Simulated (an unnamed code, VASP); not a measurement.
# One calculation of GaSb4, two programs

INCAR

```
  PREC = Accurate
  ENCUT = 600
  EDIFF = 1E-6
  ISMEAR = 0
  SIGMA = 0.1
  LREAL = False
  LASPH = True
  NELM = 100
  ALGO = Normal
  ISIF = 3
  LWAVE = False
  LCHARG = False
  GGA = PE
  IBRION = 2
  NSW = 90
  EDIFFG = -0.04
```

File KPOINTS:

```
Automatic mesh
0
Gamma
  6 6 6
```

File POSCAR:

```
GaSb4
1.0
   -2.4935995900      2.4935995900      4.8825292300
    2.4935995900     -2.4935995900      4.8825292300
    2.4935995900      2.4935995900     -4.8825292300
Ga Sb
1 4
Direct
    0.0000000000      0.0000000000      0.0000000000
    0.2370000000      0.2370000000      0.0000000000
    0.7630000000      0.7630000000      0.0000000000
    0.5000000000      0.0000000000      0.5000000000
    0.0000000000      0.5000000000      0.5000000000
```

Input for the unnamed code:

```yaml
crystal:
  lattice:
    - [-2.49359959, 2.49359959, 4.88252923]
    - [2.49359959, -2.49359959, 4.88252923]
    - [2.49359959, 2.49359959, -4.88252923]
  atoms:
    - { symbol: Ga, position: [0.0, 0.0, 0.0] }
    - { symbol: Sb, position: [0.237, 0.237, 0.0] }
    - { symbol: Sb, position: [0.763, 0.763, 0.0] }
    - { symbol: Sb, position: [0.5, 0.0, 0.5] }
    - { symbol: Sb, position: [0.0, 0.5, 0.5] }
basis:
  ecutwfc: 420
kpoints:
  mp_grid: { grid: [6, 6, 6] }
hamiltonian:
  xc: pbe
scf:
  occupations: { method: gaussian, width: 0.1 }
  lower_state_search: "off"
output:
  forces: true
  stress: true
  eigenvalues: true
relax:
  adjacent_minimum: "off"
  f_tol: 0.04
  max_steps: 70
  cell: { stress_tol: 0.4 }
```

Change from the starting cell: species swapped into the SnF4 type (I4/mmm, No. 139).

Alike in both runs: task relaxation of cell and atoms; functional PBE; k mesh 6 × 6 × 6; occupations gaussian, width 0.1 eV; no spin polarisation.

```csv
,VASP,unnamed code
version,VASP 6.6.1,unnamed code
potentials or method,"VASP PAW PBE potentials, release 64 (Ga_d, Sb)","scalar-relativistic, plane waves, PAW"
plane-wave cutoff (eV),600,420
valence electrons in the cell,33,73
```

|  | VASP | unnamed code | unnamed code less VASP |
| --- | --- | --- | --- |
| gap on the k mesh at the Fermi level, each at its own relaxed structure (eV) | none | none | - |
| relaxed volume (Å³/atom) | 27.85 | 27.69 | -0.154 |
| relaxed length of the cell vector where the two differ most in proportion (Å) | 5.978 | 5.973 | -0.0050 |

A gap of «none» marks a metal or a gap that the smearing closes. VASP's potentials hold 33 valence electrons a cell and the unnamed code's 73, so a difference there can come from the potentials and not from the codes.

Spin-orbit coupling is off throughout.

Time and hardware:

|  | unnamed code | VASP |
| --- | --- | --- |
| wall time | 179 s | not given |
| run on | 1 thread | 1 core |
| processor | Intel Xeon at 2.5 GHz (Skylake/Cascade Lake) | Intel Xeon 6975P-C (Granite Rapids) |
| launch command | `dft run input.yaml --threads 1 --pin off --max-ram 2560MiB --backend cpu --events-out ev --progress --plain --runs-dir out` | `mpirun -np 1 vasp_std > vasp.out` |

Each time is that of a single run on a shared host, so it is rough. The unnamed code's time covers its whole relaxation, of 8 steps. The unnamed code was a development build. These times show the scale of the cost.
